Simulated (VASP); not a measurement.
# SrSnTe2 (P4/nmm) in VASP: single point with PBE

Aim: the single point of SrSnTe2 with PBE.

All numbers are computed with VASP 6.6.1; they aren't measurements. Logs are shortened: lines on timing, memory, paths and dates and some standing lists are left out, and cuts for length are marked.

### Step 1. The cell of the first run

Symmetry: P4/nmm, No. 129, tetragonal system. The conventional cell has a = 4.533 Å, b = 4.533 Å, c = 13.071 Å, α = 90.00°, β = 90.00°, γ = 90.00°. Within 4.1 Å of Sn (site symmetry 4mm) lie 6 Te at 3.15 to 3.25 Å. Te (site symmetry 4mm) has 5 Sn at 3.15 to 3.21 Å and 1 Sr at 3.31 Å within 4.1 Å. Te (site symmetry 4mm) has 5 Sr at 3.21 to 3.35 Å and 1 Sn at 3.25 Å within 4.2 Å. Within 4.2 Å of Sr (site symmetry 4mm) lie 6 Te at 3.21 to 3.35 Å.

### Step 2. Single point, PBE

Input file INCAR:

```
PREC = Accurate
ENCUT = 400
EDIFF = 1E-6
ISMEAR = 0
SIGMA = 0.03
LREAL = False
LASPH = True
NELM = 120
ALGO = Normal
ISIF = 2
LWAVE = False
LCHARG = False
GGA = PE
NBANDS = 46
GGA_COMPAT = False
```

Input file KPOINTS:

```
Automatic mesh
0
Gamma
  6 6 2
```

Input file POSCAR:

```
SrSnTe2
1.0
    4.5331957997      0.0000000000      0.0000000000
    0.0000000000      4.5331957997      0.0000000000
    0.0000000000      0.0000000000     13.0711880329
Sn Te Sr
2 4 2
Direct
    0.0000000000      0.0000000000      0.0007926290
    0.5000000000      0.5000000000      0.2444378350
    0.5000000000      0.5000000000      0.0032385596
    0.0000000000      0.0000000000      0.2419919044
    0.5000000000      0.5000000000      0.4933045402
    0.0000000000      0.0000000000      0.7519259238
    0.0000000000      0.0000000000      0.4952935766
    0.5000000000      0.5000000000      0.7499368874
```

Potentials or basis: VASP PAW PBE potentials, release 64 (Sn_d, Te, Sr_sv).

Run with:

```
> cat potpaw_PBE.64/Sn_d/POTCAR potpaw_PBE.64/Te/POTCAR potpaw_PBE.64/Sr_sv/POTCAR > POTCAR
> mpirun -np 1 vasp_std > vasp.out
```

OUTCAR:

```text
PREC = Accurate
   ENCUT = 400
   EDIFF = 1E-6
   ISMEAR = 0
   LREAL = False
   LASPH = True
   NELM = 120
   ISIF = 2
   GGA = PE

 ion  position               nearest neighbor table
   1  0.000  0.000  0.001-   4 3.15   3 3.21   3 3.21   3 3.21   3 3.21   6 3.25
   2  0.500  0.500  0.244-   3 3.15   4 3.21   4 3.21   4 3.21   4 3.21   5 3.25
   3  0.500  0.500  0.003-   2 3.15   1 3.21   1 3.21   1 3.21   1 3.21   8 3.31
   4  0.000  0.000  0.242-   1 3.15   2 3.21   2 3.21   2 3.21   2 3.21   7 3.31
   5  0.500  0.500  0.493-   7 3.21   7 3.21   7 3.21   7 3.21   2 3.25   8 3.35
   6  0.000  0.000  0.752-   8 3.21   8 3.21   8 3.21   8 3.21   1 3.25   7 3.35
   7  0.000  0.000  0.495-   5 3.21   5 3.21   5 3.21   5 3.21   4 3.31   6 3.35   8 4.62   8 4.62
                             8 4.62   8 4.62
   8  0.500  0.500  0.750-   6 3.21   6 3.21   6 3.21   6 3.21   3 3.31   5 3.35   7 4.62   7 4.62
                             7 4.62   7 4.62

  LATTYP: Found a simple tetragonal cell.
 ALAT       =     4.5331957997
 C/A-ratio  =     2.8834377800

  Lattice vectors:

 A1 = (   4.5331957997,   0.0000000000,   0.0000000000)
 A2 = (   0.0000000000,   4.5331957997,   0.0000000000)
 A3 = (   0.0000000000,   0.0000000000,  13.0711880329)

Analysis of symmetry for initial positions (statically):
=====================================================================
 Subroutine PRICEL returns:
 Original cell was already a primitive cell.

 Routine SETGRP: Setting up the symmetry group for a
 simple tetragonal supercell.

 Subroutine GETGRP returns: Found 16 space group operations
 (whereof  8 operations were pure point group operations)
 out of a pool of 16 trial point group operations.

The static configuration has the point symmetry C_4v.
 The point group associated with its full space group is D_4h.

Analysis of symmetry for dynamics (positions and initial velocities):
=====================================================================
 Subroutine PRICEL returns:
 Original cell was already a primitive cell.

 Routine SETGRP: Setting up the symmetry group for a
 simple tetragonal supercell.

 Subroutine GETGRP returns: Found 16 space group operations
 (whereof  8 operations were pure point group operations)
 out of a pool of 16 trial point group operations.

The dynamic configuration has the point symmetry C_4v.
 The point group associated with its full space group is D_4h.

 Subroutine INISYM returns: Found 16 space group operations
 (whereof  8 operations are pure point group operations),
 and found     1 'primitive' translations

----------------------------------------------------------------------------------------

                                     Primitive cell

  volume of cell :     268.6111

  direct lattice vectors                    reciprocal lattice vectors
     4.533195800  0.000000000  0.000000000     0.220594928  0.000000000  0.000000000
     0.000000000  4.533195800  0.000000000     0.000000000  0.220594928  0.000000000
     0.000000000  0.000000000 13.071188033     0.000000000  0.000000000  0.076504140

  length of vectors
     4.533195800  4.533195800 13.071188033     0.220594928  0.220594928  0.076504140

  position of ions in fractional coordinates (direct lattice)
     0.000000000  0.000000000  0.000792629
     0.500000000  0.500000000  0.244437835
     0.500000000  0.500000000  0.003238560
     0.000000000  0.000000000  0.241991904
     0.500000000  0.500000000  0.493304540
     0.000000000  0.000000000  0.751925924
     0.000000000  0.000000000  0.495293577
     0.500000000  0.500000000  0.749936887

  ion indices of the primitive-cell ions
   primitive index   ion index
                 1           1
                 2           2
                 3           3
                 4           4
                 5           5
                 6           6
                 7           7
                 8           8

----------------------------------------------------------------------------------------

 KPOINTS: Automatic mesh

Automatic generation of k-mesh.
 Grid dimensions read from file:
 generate k-points for:    6    6    2

 Generating k-lattice:

  Cartesian coordinates                     Fractional coordinates (reciprocal lattice)
     0.036765821  0.000000000  0.000000000     0.166666667  0.000000000  0.000000000
     0.000000000  0.036765821  0.000000000     0.000000000  0.166666667  0.000000000
     0.000000000  0.000000000  0.038252070     0.000000000  0.000000000  0.500000000

  Length of vectors
     0.036765821  0.036765821  0.038252070

  Shift w.r.t. Gamma in fractional coordinates (k-lattice)
     0.000000000  0.000000000  0.000000000

 Subroutine IBZKPT returns following result:
 ===========================================

 Found     20 irreducible k-points:

 Following reciprocal coordinates:
            Coordinates               Weight
  0.000000  0.000000  0.000000      1.000000
  0.166667  0.000000  0.000000      4.000000
  0.333333  0.000000  0.000000      4.000000
  0.500000  0.000000  0.000000      2.000000
  0.166667  0.166667  0.000000      4.000000
  0.333333  0.166667  0.000000      8.000000
[... 12 lines left out ...]
  0.500000  0.333333  0.500000      4.000000
  0.500000  0.500000  0.500000      1.000000
   k-points           NKPTS =     20   k-points in BZ     NKDIM =     20   number of bands    NBANDS=     46
   number of dos      NEDOS =    301   number of ions     NIONS =      8
   total plane-waves  NPLWV =  81000
   dimension x,y,z NGX =    30 NGY =   30 NGZ =   90
   dimension x,y,z NGXF=    60 NGYF=   60 NGZF=  180
   ions per type =               2   4   2
   NGX,Y,Z   is equivalent  to a cutoff of  11.00, 11.00, 11.45 a.u.
   NGXF,Y,Z  is equivalent  to a cutoff of  22.00, 22.00, 22.89 a.u.
 SYSTEM =  unknown system
   PREC   = accura    normal or accurate (medium, high low for compatibility)
   ISTART =      0    job   : 0-new  1-cont  2-samecut
   ICHARG =      2    charge: 1-file 2-atom 10-const
   ISPIN  =      1    spin polarized calculation?
   LNONCOLLINEAR =      F non collinear calculations
   LSORBIT =      F    spin-orbit coupling
   LASPH  =      T    aspherical Exc in radial PAW
   ENCUT  =  400.0 eV  29.40 Ry    5.42 a.u.   7.39  7.39 21.32*2*pi/ulx,y,z
   NELM   =    120;   NELMIN=  2; NELMDL= -5     # of ELM steps
   EDIFF  = 0.1E-05   stopping-criterion for ELM
   LREAL  =      F    real-space projection
   EDIFFG = 0.1E-04   stopping-criterion for IOM
   NSW    =      0    number of steps for IOM
   IBRION =     -1    ionic relax: 0-MD 1-quasi-New 2-CG
   NFREE  =      0    steps in history (QN), initial steepest desc. (CG)
   ISIF   =      2    stress and relaxation
   ISYM   =      2    0-nonsym 1-usesym 2-fastsym
   POTIM  = 0.5000    time-step for ionic-motion
   TEBEG  =    0.0;   TEEND  =   0.0 temperature during run
   PSTRESS=    0.0 pullay stress
   NELECT =      72.0000    total number of electrons
   NUPDOWN=      -1.0000    fix difference up-down
   EMIN   =  10.00;   EMAX   =-10.00  energy-range for DOS
   EFERMI =   0.00;   METHOD = LEGACY
   ISMEAR =     0;   SIGMA  =   0.03  broadening in eV -4-tet -1-fermi 0-gaus
   EFERMI_NEDOS =   21; number of points for ismear=-14 and -15
   IALGO  =     38    algorithm
   IMIX   =      4    mixing-type and parameters
     AMIX     =   0.40;   BMIX     =  1.00
     AMIX_MAG =   1.60;   BMIX_MAG =  1.00
  volume/ion in A,a.u.               =      33.58       226.58
  Fermi-wavevector in a.u.,A,eV,Ry     =   1.055547  1.994695 15.159338  1.114180
  Thomas-Fermi vector in A             =   2.190750
   LORBIT       =      0    0 simple, 1 ext, 2 COOP (PROOUT), +10 PAW based schemes
   GGA     = PE    functional components
   LHFCALC =     F    Hartree Fock is set to
   AEXX    =    0.0000 exact exchange contribution
   IVDW    =     0    specifies the selected vdW correction
   LEPSILON=     F    determine dielectric tensor
   LRPA    =     F    only Hartree local field effects (RPA)
 non-spin polarized calculation
 Gauss-broadening in eV      SIGMA  =   0.03
  energy-cutoff  :      400.00
  volume of cell :      268.61
 maximum number of plane-waves:      4938
 NGX is ok and might be reduce to    30
   NGX = 15   NGY = 15   NGZ = 43

 number of electron      72.0000021 magnetization

 Free energy of the ion-electron system (eV)
  ---------------------------------------------------
  ext. energy  EPLUGINS =         0.00000000
  ---------------------------------------------------
  free energy    TOTEN  =       -31.30763018 eV

  energy without entropy =      -31.30763018  energy(sigma->0) =      -31.30763018

 E-fermi :   5.1016     XC(G=0):  -9.0403

 val. band max:        4.8547695072   @ k =   0.5000   0.0000   0.5000
 cond. band min:       5.9156463097   @ k =   0.5000   0.0000   0.5000
 fundamental gap:      1.0608768025
 Fermi energy:         5.1016390890

 k-point     1 :       0.0000    0.0000    0.0000
  band No.  band energies     occupation
      1     -30.1755      2.00000
      2     -30.1714      2.00000
      3     -16.5159      2.00000
      4     -16.5087      2.00000
      5     -16.4975      2.00000
      6     -16.4975      2.00000
[... 38 lines left out ...]
     45       8.7594      0.00000
     46       8.8528      0.00000

 k-point     2 :       0.1667    0.0000    0.0000
  band No.  band energies     occupation
      1     -30.1745      2.00000
      2     -30.1710      2.00000
      3     -16.5146      2.00000
      4     -16.5085      2.00000
      5     -16.4976      2.00000
      6     -16.4973      2.00000
[... 38 lines left out ...]
     45       8.4609      0.00000
     46       8.6194      0.00000

 k-point     3 :       0.3333    0.0000    0.0000
  band No.  band energies     occupation
      1     -30.1724      2.00000
      2     -30.1704      2.00000
      3     -16.5119      2.00000
      4     -16.5084      2.00000
      5     -16.4977      2.00000
      6     -16.4968      2.00000
[... 38 lines left out ...]
     45       8.4655      0.00000
     46       8.7218      0.00000

 k-point     4 :       0.5000    0.0000    0.0000
  band No.  band energies     occupation
      1     -30.1707      2.00000
      2     -30.1707      2.00000
      3     -16.5095      2.00000
      4     -16.5095      2.00000
      5     -16.4970      2.00000
      6     -16.4970      2.00000
[... 724 lines left out ...]
     45       9.2450      0.00000
     46       9.7094      0.00000

 k-point    19 :       0.5000    0.3333    0.5000
  band No.  band energies     occupation
      1     -30.1686      2.00000
      2     -30.1686      2.00000
      3     -16.5080      2.00000
      4     -16.5080      2.00000
      5     -16.4994      2.00000
      6     -16.4994      2.00000
[... 38 lines left out ...]
     45       9.6899      0.00000
     46       9.6899      0.00000

 k-point    20 :       0.5000    0.5000    0.5000
  band No.  band energies     occupation
      1     -30.1678      2.00000
      2     -30.1678      2.00000
      3     -16.5078      2.00000
      4     -16.5078      2.00000
      5     -16.4998      2.00000
      6     -16.4998      2.00000
[... 38 lines left out ...]
     45      10.3060      0.00000
     46      10.5074      0.00000

------------------------ aborting loop because EDIFF is reached ----------------------------------------

  FORCE on cell =-STRESS in cart. coord.  units (eV):
  Direction    XX          YY          ZZ          XY          YZ          ZX
  --------------------------------------------------------------------------------------
  -------------------------------------------------------------------------------------
  Total        4.8517256      4.8517256      2.8678774      0.0000000     -0.0000000      0.0000000
  in kB       28.9389516     28.9389516     17.1059482      0.0000000     -0.0000000      0.0000000
  external PRESSURE =      24.9946171 kB  Pullay stress =       0.0000000 kB

 VOLUME and BASIS-vectors are now :
 -----------------------------------------------------------------------------
  energy-cutoff  :      400.00
  volume of cell :      268.61
      direct lattice vectors                 reciprocal lattice vectors
     4.533195800  0.000000000  0.000000000     0.220594928  0.000000000  0.000000000
     0.000000000  4.533195800  0.000000000     0.000000000  0.220594928  0.000000000
     0.000000000  0.000000000 13.071188033     0.000000000  0.000000000  0.076504140

 POSITION                                       TOTAL-FORCE (eV/Angst)
 -----------------------------------------------------------------------------------
      0.00000      0.00000      0.01036        -0.000000      0.000000      0.000466
      2.26660      2.26660      3.19509        -0.000000      0.000000     -0.000466
      2.26660      2.26660      0.04233         0.000000     -0.000000      0.005925
      0.00000      0.00000      3.16312        -0.000000      0.000000     -0.005925
      2.26660      2.26660      6.44808        -0.000000      0.000000     -0.007430
      0.00000      0.00000      9.82857        -0.000000     -0.000000      0.007430
      0.00000      0.00000      6.47408        -0.000000     -0.000000      0.009729
      2.26660      2.26660      9.80257         0.000000      0.000000     -0.009729
 -----------------------------------------------------------------------------------
    total drift:                                0.000000      0.000000      0.000121

  FREE ENERGIE OF THE ION-ELECTRON SYSTEM (eV)
  ---------------------------------------------------
  free  energy   TOTEN  =       -31.3076301811 eV

  energy  without entropy=      -31.3076301811  energy(sigma->0) =      -31.30763018
```

Run time: 7.5 min. Hardware: 1 thread of Intel Xeon 8481C, shared host; peak memory 0.37 GiB.

What came out:

```
Free energy            : -31.3076 eV
Pressure               : 2.5 GPa
Largest force          : 0.010 eV/Å
Band gap on the k mesh : 1.06 eV
```

Forces in eV/Å, atoms in the order of the input:
```
Sn   0.000  0.000  0.000
Sn   0.000  0.000  0.000
Te   0.000  0.000  0.006
Te   0.000  0.000 -0.006
Te   0.000  0.000 -0.007
Te   0.000  0.000  0.007
Sr   0.000  0.000  0.010
Sr   0.000  0.000 -0.010
```

Caveat: spin-orbit coupling is left out, which moves the levels of the heavy elements. A k mesh can miss the band edges.
